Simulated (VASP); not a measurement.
Crystal: AgB2.

```
Ag B
1.0
     3.00000    0.00000    0.00000
    -1.50000    2.59808    0.00000
     0.00000    0.00000    3.24000
Ag B
1 2
Direct
  0.00000 0.00000 0.00000
  0.33333 0.66667 0.50000
  0.66667 0.33333 0.50000
```

```yaml
Program: VASP 6.6.1
Task: relaxation of cell and atoms
Functional: r2SCAN
Potentials_or_basis: VASP PAW PBE potentials, release 64 (Ag, B)
Cutoff: 550 eV
k_mesh: 9 × 9 × 6
Occupations: gaussian, width 0.1 eV
Spin: no spin polarisation
```

At the start: pressure 54.0 GPa; volume 8.42 Å³/atom.

Task: How do energy, volume and symmetry change on relaxing?

Result: Over 9 steps the energy falls by 447.6 meV/atom and the volume is 10.66 Å³/atom (+26.6 %); space group P6/mmm (No. 191, to 0.1 Å) before and after.

The path:
```
step  energy change (eV)  largest force (eV/Å)  pressure (GPa)  volume (Å³)
   1              0.0000                0.0000           54.00        25.25
   2             -0.6825                0.0000          -20.43        37.02
   3             -1.0070                0.0000           -3.94        31.82
   4             -1.2501                0.0000           -1.37        31.64
   5             -1.3236                0.0000            5.15        31.20
   6             -1.3370                0.0000            2.91        31.34
   7             -1.3368                0.0000            3.13        31.33
   8             -1.3411                0.0000           -1.49        32.34
   9             -1.3429                0.0000            0.08        31.98
```

Final structure:
```
Ag B
1.0
     3.00877    0.00000    0.00000
    -1.50438    2.60567    0.00000
     0.00000    0.00000    4.07860
Ag B
1 2
Cartesian
  0.0000 0.0000 0.0000
  0.0000 1.7371 2.0393
  1.5044 0.8686 2.0393
```

Caveat: the volume moved by over 15 % at a fixed basis, so the end points are rough; the PAW data sets were made with another functional, which shifts forces and pressure a little; an odd number of electrons without spin polarisation forces a metal; a magnetic or distorted state may lie lower.

Cost: the r2SCAN cell relaxation behind this (3 atoms in its input) took 4.9 min of wall time on one MPI rank of Intel Xeon 8481C. Command: `mpirun -np 1 vasp_std > vasp.out`. The host was shared with other jobs.
